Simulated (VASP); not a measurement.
Input of a VASP 6.6.1 run:

File INCAR:

```
SYSTEM = LaTe
PREC     = Accurate       ! precision mode
ENCUT    = 520            ! plane-wave cutoff, eV
EDIFF    = 1E-8           ! SCF threshold, eV
ISMEAR   = -1             ! smearing method
SIGMA    = 0.08           ! smearing width, eV
LREAL    = .FALSE.        ! projectors in reciprocal space
LASPH    = .TRUE.         ! aspherical terms in the spheres
NELM     = 80             ! most SCF steps
ALGO     = Normal         ! electronic algorithm
ISIF     = 2              ! what is computed and relaxed
LWAVE    = .FALSE.        ! write WAVECAR
LCHARG   = .FALSE.        ! write CHGCAR
LEFG     = .TRUE.       
NBANDS   = 16             ! bands
```

KPOINTS

```
regular mesh
0
G
  10 10 10
  0 0 0
```

File POSCAR:

```
LaTe
1.0
    0.0000000000      3.1676027883      3.1676027883
    3.1676027883      0.0000000000      3.1676027883
    3.1676027883      3.1676027883      0.0000000000
La Te
1 1
Direct
    0.0000000000      0.0000000000      0.0000000000
    0.5000000000      0.5000000000      0.5000000000
```

Potentials or basis: VASP PAW LDA potentials, release 64 (La, Te).

Launch:

```sh
$ cat potpaw_LDA.64/La/POTCAR potpaw_LDA.64/Te/POTCAR > POTCAR
$ mpirun -np 1 vasp_std > vasp.out
```

Q: What does it give for the pressure?

A: 0.4 GPa.

Q: Predict the band gap on the k mesh.

A: Zero (an odd number of electrons rules out a gap without spin polarisation).

Caveat: spin-orbit coupling is left out, which moves the levels of the heavy elements; an odd number of electrons without spin polarisation forces a metal; a magnetic or distorted state may lie lower.

The VASP run behind this (2 atoms in its input) took 41 s of wall time on one MPI rank of Intel Xeon 8481C. The host was shared with other jobs.
